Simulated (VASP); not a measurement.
# CuW2 (P6/mmm) in VASP: a series of runs

The runs below take CuW2 through single point, relaxation of cell and atoms, with PBE.

All numbers are computed with VASP 6.6.1; they aren't measurements. Logs are shortened: lines on timing, memory, paths and dates and some standing lists are left out, and cuts for length are marked.

## (1) The cell of the first run

It takes space group P6/mmm (No. 191, hexagonal). The conventional cell has a = 4.505 Å, b = 4.505 Å, c = 2.635 Å, α = 90.00°, β = 90.00°, γ = 120.00°. Cu (site symmetry 6/mmm) has 2 Cu at 2.64 Å and 12 W at 2.92 Å within 3.5 Å. W (site symmetry -6m2) has 5 W at 2.60 to 2.64 Å and 6 Cu at 2.92 Å within 3.4 Å.

## (2) Single point, PBE

Contents of INCAR:

```
SYSTEM = CuW2
PREC = Accurate
ENCUT = 600
EDIFF = 1E-6
ISMEAR = 0
SIGMA = 0.1
LREAL = .FALSE.
LASPH = .TRUE.
NELM = 120
ALGO = Normal
ISIF = 2
LWAVE = .FALSE.
LCHARG = .FALSE.
GGA = PE
NBANDS = 26
GGA_COMPAT = .FALSE.
```

Contents of KPOINTS:

```
regular mesh
0
G
  6 6 6
  0 0 0
```

Contents of POSCAR:

```
CuW2
1.0
    4.5049585320      0.0000000000      0.0000000000
   -2.2524792660      3.9014085317      0.0000000000
    0.0000000000      0.0000000000      2.6352631531
Cu W
1 2
Direct
    0.0000000000      0.0000000000      0.0000000000
    0.3333333333      0.6666666667      0.5000000000
    0.6666666667      0.3333333333      0.5000000000
```

Potentials or basis: VASP PAW PBE potentials, release 64 (Cu, W_sv).

Run with:

```
$ cat potpaw_PBE.64/Cu/POTCAR potpaw_PBE.64/W_sv/POTCAR > POTCAR
$ mpirun -np 1 vasp_std > vasp.out
```

OUTCAR:

```text
SYSTEM = CuW2
   PREC = Accurate
   ENCUT = 600
   EDIFF = 1E-6
   ISMEAR = 0
   LREAL = .FALSE.
   LASPH = .TRUE.
   NELM = 120
   ISIF = 2
   GGA = PE

 ion  position               nearest neighbor table
   1  0.000  0.000  0.000-   2 2.92   3 2.92   2 2.92   3 2.92   2 2.92   2 2.92   3 2.92   3 2.92
                             3 2.92   3 2.92   2 2.92   2 2.92
   2  0.333  0.667  0.500-   3 2.60   3 2.60   3 2.60   1 2.92   1 2.92   1 2.92   1 2.92   1 2.92
                             1 2.92
   3  0.667  0.333  0.500-   2 2.60   2 2.60   2 2.60   1 2.92   1 2.92   1 2.92   1 2.92   1 2.92
                             1 2.92

  LATTYP: Found a hexagonal cell.
 ALAT       =     4.5049585320
 C/A-ratio  =     0.5849694585

  Lattice vectors:

 A1 = (   4.5049585320,   0.0000000000,   0.0000000000)
 A2 = (  -2.2524792660,   3.9014085317,   0.0000000000)
 A3 = (   0.0000000000,   0.0000000000,   2.6352631531)

Analysis of symmetry for initial positions (statically):
=====================================================================
 Subroutine PRICEL returns:
 Original cell was already a primitive cell.

 Routine SETGRP: Setting up the symmetry group for a
 hexagonal supercell.

 Subroutine GETGRP returns: Found 24 space group operations
 (whereof 24 operations were pure point group operations)
 out of a pool of 24 trial point group operations.

The static configuration has the point symmetry D_6h.

Analysis of symmetry for dynamics (positions and initial velocities):
=====================================================================
 Subroutine PRICEL returns:
 Original cell was already a primitive cell.

 Routine SETGRP: Setting up the symmetry group for a
 hexagonal supercell.

 Subroutine GETGRP returns: Found 24 space group operations
 (whereof 24 operations were pure point group operations)
 out of a pool of 24 trial point group operations.

The dynamic configuration has the point symmetry D_6h.

 Subroutine INISYM returns: Found 24 space group operations
 (whereof 24 operations are pure point group operations),
 and found     1 'primitive' translations

----------------------------------------------------------------------------------------

                                     Primitive cell

  volume of cell :      46.3166

  direct lattice vectors                    reciprocal lattice vectors
     4.504958532  0.000000000  0.000000000     0.221977626  0.128158842  0.000000000
    -2.252479266  3.901408532  0.000000000     0.000000000  0.256317684  0.000000000
     0.000000000  0.000000000  2.635263153     0.000000000  0.000000000  0.379468744

  length of vectors
     4.504958532  4.504958532  2.635263153     0.256317684  0.256317684  0.379468744

  position of ions in fractional coordinates (direct lattice)
     0.000000000  0.000000000  0.000000000
     0.333333333  0.666666667  0.500000000
     0.666666667  0.333333333  0.500000000

  ion indices of the primitive-cell ions
   primitive index   ion index
                 1           1
                 2           2
                 3           3

----------------------------------------------------------------------------------------

 KPOINTS: regular mesh

Automatic generation of k-mesh.
 Grid dimensions read from file:
 generate k-points for:    6    6    6

 Generating k-lattice:

  Cartesian coordinates                     Fractional coordinates (reciprocal lattice)
     0.036996271  0.021359807  0.000000000     0.166666667  0.000000000  0.000000000
     0.000000000  0.042719614  0.000000000     0.000000000  0.166666667  0.000000000
     0.000000000  0.000000000  0.063244791     0.000000000  0.000000000  0.166666667

  Length of vectors
     0.042719614  0.042719614  0.063244791

  Shift w.r.t. Gamma in fractional coordinates (k-lattice)
     0.000000000  0.000000000  0.000000000

 Subroutine IBZKPT returns following result:
 ===========================================

 Found     28 irreducible k-points:

 Following reciprocal coordinates:
            Coordinates               Weight
  0.000000  0.000000  0.000000      1.000000
  0.166667  0.000000  0.000000      6.000000
  0.333333  0.000000  0.000000      6.000000
  0.500000 -0.000000  0.000000      3.000000
  0.166667  0.166667  0.000000      6.000000
  0.333333  0.166667  0.000000     12.000000
[... 16 lines left out ...]
  0.166667  0.000000  0.500000      6.000000
  0.333333  0.000000  0.500000      6.000000
 [... further k-points ...]
   k-points           NKPTS =     28   k-points in BZ     NKDIM =     28   number of bands    NBANDS=     26
   number of dos      NEDOS =    301   number of ions     NIONS =      3
   total plane-waves  NPLWV =  31104
   dimension x,y,z NGX =    36 NGY =   36 NGZ =   24
   dimension x,y,z NGXF=    72 NGYF=   72 NGZF=   48
   ions per type =               1   2
   NGX,Y,Z   is equivalent  to a cutoff of  13.29, 13.29, 15.14 a.u.
   NGXF,Y,Z  is equivalent  to a cutoff of  26.57, 26.57, 30.28 a.u.
 SYSTEM =  CuW2
   PREC   = accura    normal or accurate (medium, high low for compatibility)
   ISTART =      0    job   : 0-new  1-cont  2-samecut
   ICHARG =      2    charge: 1-file 2-atom 10-const
   ISPIN  =      1    spin polarized calculation?
   LNONCOLLINEAR =      F non collinear calculations
   LSORBIT =      F    spin-orbit coupling
   LASPH  =      T    aspherical Exc in radial PAW
   ENCUT  =  600.0 eV  44.10 Ry    6.64 a.u.   9.00  9.00  5.26*2*pi/ulx,y,z
   NELM   =    120;   NELMIN=  2; NELMDL= -5     # of ELM steps
   EDIFF  = 0.1E-05   stopping-criterion for ELM
   LREAL  =      F    real-space projection
   EDIFFG = 0.1E-04   stopping-criterion for IOM
   NSW    =      0    number of steps for IOM
   IBRION =     -1    ionic relax: 0-MD 1-quasi-New 2-CG
   NFREE  =      0    steps in history (QN), initial steepest desc. (CG)
   ISIF   =      2    stress and relaxation
   ISYM   =      2    0-nonsym 1-usesym 2-fastsym
   POTIM  = 0.5000    time-step for ionic-motion
   TEBEG  =    0.0;   TEEND  =   0.0 temperature during run
   PSTRESS=    0.0 pullay stress
   NELECT =      39.0000    total number of electrons
   NUPDOWN=      -1.0000    fix difference up-down
   EMIN   =  10.00;   EMAX   =-10.00  energy-range for DOS
   EFERMI =   0.00;   METHOD = LEGACY
   ISMEAR =     0;   SIGMA  =   0.10  broadening in eV -4-tet -1-fermi 0-gaus
   EFERMI_NEDOS =   21; number of points for ismear=-14 and -15
   IALGO  =     38    algorithm
   IMIX   =      4    mixing-type and parameters
     AMIX     =   0.40;   BMIX     =  1.00
     AMIX_MAG =   1.60;   BMIX_MAG =  1.00
  volume/ion in A,a.u.               =      15.44       104.19
  Fermi-wavevector in a.u.,A,eV,Ry     =   1.545910  2.921347 32.515729  2.389839
  Thomas-Fermi vector in A             =   2.651222
   LORBIT       =      0    0 simple, 1 ext, 2 COOP (PROOUT), +10 PAW based schemes
   GGA     = PE    functional components
   LHFCALC =     F    Hartree Fock is set to
   AEXX    =    0.0000 exact exchange contribution
   IVDW    =     0    specifies the selected vdW correction
   LEPSILON=     F    determine dielectric tensor
   LRPA    =     F    only Hartree local field effects (RPA)
 non-spin polarized calculation
 Gauss-broadening in eV      SIGMA  =   0.10
  energy-cutoff  :      600.00
  volume of cell :       46.32
 maximum number of plane-waves:      1560
 NGX is ok and might be reduce to    36

 number of electron      39.0000005 magnetization

 Free energy of the ion-electron system (eV)
  ---------------------------------------------------
  ext. energy  EPLUGINS =         0.00000000
  ---------------------------------------------------
  free energy    TOTEN  =       -28.12846231 eV

  energy without entropy =      -28.12678100  energy(sigma->0) =      -28.12762165

 E-fermi :   9.3117     XC(G=0): -12.9918

 val. band max:        9.2029738103   @ k =   0.1667   0.0000   0.5000
 cond. band min:       9.3964887957   @ k =   0.5000  -0.0000   0.3333
 fundamental gap:      0.1935149854
 Fermi energy:         9.3117415803

 k-point     1 :       0.0000    0.0000    0.0000
  band No.  band energies     occupation
      1     -64.4318      2.00000
      2     -64.2650      2.00000
      3     -29.0562      2.00000
      4     -29.0562      2.00000
      5     -28.1295      2.00000
      6     -28.1295      2.00000
[... 18 lines left out ...]
     25      13.8210      0.00000
     26      16.0075      0.00000

 k-point     2 :       0.1667    0.0000    0.0000
  band No.  band energies     occupation
      1     -64.4221      2.00000
      2     -64.2750      2.00000
      3     -29.0767      2.00000
      4     -29.0126      2.00000
      5     -28.1765      2.00000
      6     -28.1062      2.00000
[... 18 lines left out ...]
     25      14.8362      0.00000
     26      14.9038      0.00000

 k-point     3 :       0.3333    0.0000    0.0000
  band No.  band energies     occupation
      1     -64.3969      2.00000
      2     -64.3006      2.00000
      3     -29.1150      2.00000
      4     -28.9072      2.00000
      5     -28.2887      2.00000
      6     -28.0770      2.00000
[... 18 lines left out ...]
     25      13.5951      0.00000
     26      14.0742      0.00000

 k-point     4 :       0.5000   -0.0000    0.0000
  band No.  band energies     occupation
      1     -64.3766      2.00000
      2     -64.3211      2.00000
      3     -29.1331      2.00000
      4     -28.8371      2.00000
      5     -28.3621      2.00000
      6     -28.0534      2.00000
[... 18 lines left out ...]
     25      13.1714      0.00000
     26      14.1553      0.00000

 k-point     5 :       0.1667    0.1667    0.0000
  band No.  band energies     occupation
      1     -64.4043      2.00000
      2     -64.2931      2.00000
      3     -29.1136      2.00000
      4     -28.9246      2.00000
      5     -28.2695      2.00000
      6     -28.0856      2.00000
[... 18 lines left out ...]
     25      14.0712      0.00000
     26      14.3087      0.00000

 k-point     6 :       0.3333    0.1667    0.0000
  band No.  band energies     occupation
      1     -64.3766      2.00000
      2     -64.3210      2.00000
      3     -29.1509      2.00000
      4     -28.7918      2.00000
      5     -28.4072      2.00000
      6     -28.0534      2.00000
[... 427 lines left out ...]
 k-point    21 :       0.3333    0.3333    0.3333
  band No.  band energies     occupation
      1     -64.2777      2.00000
      2     -64.2777      2.00000
      3     -29.0483      2.00000
      4     -28.9573      2.00000
      5     -28.9573      2.00000
      6     -28.4925      2.00000
[... 18 lines left out ...]
     25      12.4042      0.00000
     26      14.8544      0.00000

 k-point    22 :       0.0000    0.0000    0.5000
  band No.  band energies     occupation
      1     -64.3349      2.00000
      2     -64.1718      2.00000
      3     -29.3877      2.00000
      4     -29.1046      2.00000
      5     -28.8960      2.00000
      6     -28.8960      2.00000
[... 18 lines left out ...]
     25      16.6771      0.00000
     26      19.4966      0.00000

 k-point    23 :       0.1667    0.0000    0.5000
  band No.  band energies     occupation
      1     -64.3254      2.00000
      2     -64.1815      2.00000
      3     -29.3711      2.00000
      4     -29.1216      2.00000
      5     -28.9153      2.00000
      6     -28.8536      2.00000
[... 18 lines left out ...]
     25      16.2862      0.00000
     26      17.4012      0.00000

 k-point    24 :       0.3333    0.0000    0.5000
  band No.  band energies     occupation
      1     -64.3007      2.00000
      2     -64.2066      2.00000
      3     -29.3282      2.00000
      4     -29.1651      2.00000
      5     -28.9514      2.00000
      6     -28.7503      2.00000
[... 18 lines left out ...]
     25      15.7460      0.00000
     26      16.8600      0.00000

 [... further k-points ...]

------------------------ aborting loop because EDIFF is reached ----------------------------------------

  FORCE on cell =-STRESS in cart. coord.  units (eV):
  Direction    XX          YY          ZZ          XY          YZ          ZX
  --------------------------------------------------------------------------------------
  -------------------------------------------------------------------------------------
  Total        0.3165320      0.3165320      0.2494530      0.0000000     -0.0000000      0.0000000
  in kB       10.9494425     10.9494425      8.6290527      0.0000000     -0.0000000      0.0000000
  external PRESSURE =      10.1759792 kB  Pullay stress =       0.0000000 kB

 VOLUME and BASIS-vectors are now :
 -----------------------------------------------------------------------------
  energy-cutoff  :      600.00
  volume of cell :       46.32
      direct lattice vectors                 reciprocal lattice vectors
     4.504958532  0.000000000  0.000000000     0.221977626  0.128158842  0.000000000
    -2.252479266  3.901408532  0.000000000     0.000000000  0.256317684  0.000000000
     0.000000000  0.000000000  2.635263153     0.000000000  0.000000000  0.379468744

 POSITION                                       TOTAL-FORCE (eV/Angst)
 -----------------------------------------------------------------------------------
      0.00000      0.00000      0.00000        -0.000000      0.000000      0.000000
     -0.00000      2.60094      1.31763         0.000000      0.000000      0.000000
      2.25248      1.30047      1.31763        -0.000000      0.000000      0.000000
 -----------------------------------------------------------------------------------
    total drift:                                0.000000      0.000000     -0.000000

  FREE ENERGIE OF THE ION-ELECTRON SYSTEM (eV)
  ---------------------------------------------------
  free  energy   TOTEN  =       -28.1284623090 eV

  energy  without entropy=      -28.1267809973  energy(sigma->0) =      -28.12762165
```

It took 36 s on 1 thread of Intel Xeon 8481C, shared host; peak memory 0.2 GiB.

Results:

- Free energy: -28.1285 eV
- Pressure: 1.0 GPa
- Band gap on the k mesh: zero (an odd number of electrons rules out a gap without spin polarisation)

Stress tensor (GPa, compression positive):
```
1.09 0.00 0.00
0.00 1.09 0.00
0.00 0.00 0.86
```

Caveat: the k points lie up to 0.40 Å⁻¹ apart, too coarse for converged energies and pressures of a metal; spin-orbit coupling is left out, which moves the levels of the heavy elements.

## (3) Relaxation of cell and atoms, PBE

This run uses another cell than the first one, of 14.00 Å³/atom.

Contents of INCAR:

```
PREC = Accurate ; ENCUT = 600
EDIFF = 1E-7 ; ISMEAR = 0
SIGMA = 0.1 ; LREAL = F
LASPH = T ; NELM = 120
ALGO = Normal ; ISIF = 3
LWAVE = F ; LCHARG = F
GGA = PE ; IBRION = 2
NSW = 90 ; EDIFFG = -0.04
GGA_COMPAT = F ; NELMIN = 4
```

Contents of KPOINTS:

```
Automatic mesh
0
Gamma
  6 6 4
```

Contents of POSCAR:

```
CuW2
1.0
    3.5550677052      0.0000000000      0.0000000000
   -1.7775338526      3.0787789449      0.0000000000
    0.0000000000      0.0000000000      3.8385282532
Cu W
1 2
Direct
    0.0000000000      0.0000000000      0.0000000000
    0.3333333333      0.6666666667      0.5000000000
    0.6666666667      0.3333333333      0.5000000000
```

Potentials or basis: VASP PAW PBE potentials, release 64 (Cu, W_sv).

Run with:

```
$ cat potpaw_PBE.64/Cu/POTCAR potpaw_PBE.64/W_sv/POTCAR > POTCAR
$ mpirun -np 1 vasp_std > vasp.out
```

Wall time 10 min (1 thread of Intel Xeon 8481C, shared host); peak memory 0.2 GiB.

Results (log left out):

| Quantity | Value |
| --- | --- |
| Free energy | -27.6485 eV |
| Relaxed volume | 15.62 Å³/atom |
| Relaxed cell | a = 4.491 Å, b = 4.491 Å, c = 2.682 Å, α = 90.00°, β = 90.00°, γ = 120.00° |
| Space group after relaxing (to 0.1 Å) | P6/mmm (No. 191) |
| Pressure after relaxing | 0.1 GPa |
| Band gap on the k mesh | zero (an odd number of electrons rules out a gap without spin polarisation) |

Final structure:
```
CELL_PARAMETERS angstrom
4.49112 0.00000 0.00000
-2.24556 3.88943 0.00000
0.00000 0.00000 2.68181
ATOMIC_POSITIONS crystal
Cu 0.00000 0.00000 0.00000
W 0.33333 0.66667 0.50000
W 0.66667 0.33333 0.50000
```

Levels at points of the mesh, in eV from the Fermi level:
```
           k point  band 16  band 17  band 18  band 19  band 20  band 21  band 22  band 23
(0.00, 0.00, 0.00)    -2.78    -2.59    -2.59    -0.98    -0.98     1.47     1.47     4.03
(0.50, 0.00, 0.00)    -2.65    -2.57    -2.56    -1.64     0.14     1.36     1.69     2.74
(0.00, 0.00, 0.50)    -1.72    -1.04    -1.04    -0.69     0.16     0.16     0.93     0.93
(0.50, 0.00, 0.50)    -2.53    -1.76    -1.19    -0.91    -0.51     1.08     3.23     3.78
```

Caveat: the k points lie up to 0.59 Å⁻¹ apart in the final cell, too coarse for converged energies and pressures of a metal; a cell axis changed by over 15 % at a fixed basis, so the end point is rough; spin-orbit coupling is left out, which moves the levels of the heavy elements.

The gap in the log of VASP goes by the Fermi energy; the results here count the filled bands.